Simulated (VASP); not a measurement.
GaIr, 2 atoms in the cell. Symmetry: P4/mmm, No. 123, tetragonal system. Conventional cell: a = 2.884 Å, b = 2.884 Å, c = 3.244 Å, α = 90.00°, β = 90.00°, γ = 90.00°. Within 3.4 Å of Ga (site symmetry 4/mmm) lie 8 Ir at 2.61 Å and 6 Ga at 2.88 to 3.24 Å. Within 3.4 Å of Ir (site symmetry 4/mmm) lie 8 Ga at 2.61 Å and 6 Ir at 2.88 to 3.24 Å.  This cell differs from its parent crystal: strain -0.040 along x and y, +0.080 along z.

* Program: VASP 6.6.1
* Task: single point
* Functional: r2SCAN
* Potentials or basis: VASP PAW PBE potentials, release 64 (Ga_d, Ir)
* Cutoff: 520 eV
* k mesh: 16 × 16 × 16
* Occupations: gaussian, width 0.15 eV
* Spin: no spin polarisation
* Dipole correction: no
* Further INCAR settings: ALGO = Normal; EDIFF = 1e-06; NBANDS = 18

Potentials or basis: VASP PAW PBE potentials, release 64 (Ga_d, Ir).

Launch:

```bash
$ cat potpaw_PBE.64/Ga_d/POTCAR potpaw_PBE.64/Ir/POTCAR > POTCAR
$ cp INCAR.step1 INCAR
$ mpirun -np 1 vasp_std > vasp.out
$ cp INCAR.step2 INCAR
$ mpirun -np 1 vasp_std > vasp.out
```

Hardware: 1 thread of Intel(R) Xeon(R) 6975P-C (Granite Rapids), on a shared host.

Q: Estimate the wall time of this run.

A: Wall time 5.5 min on 1 thread of Intel(R) Xeon(R) 6975P-C (Granite Rapids), with other jobs on the host, peak memory 0.32 GiB. Counts: k points 405.
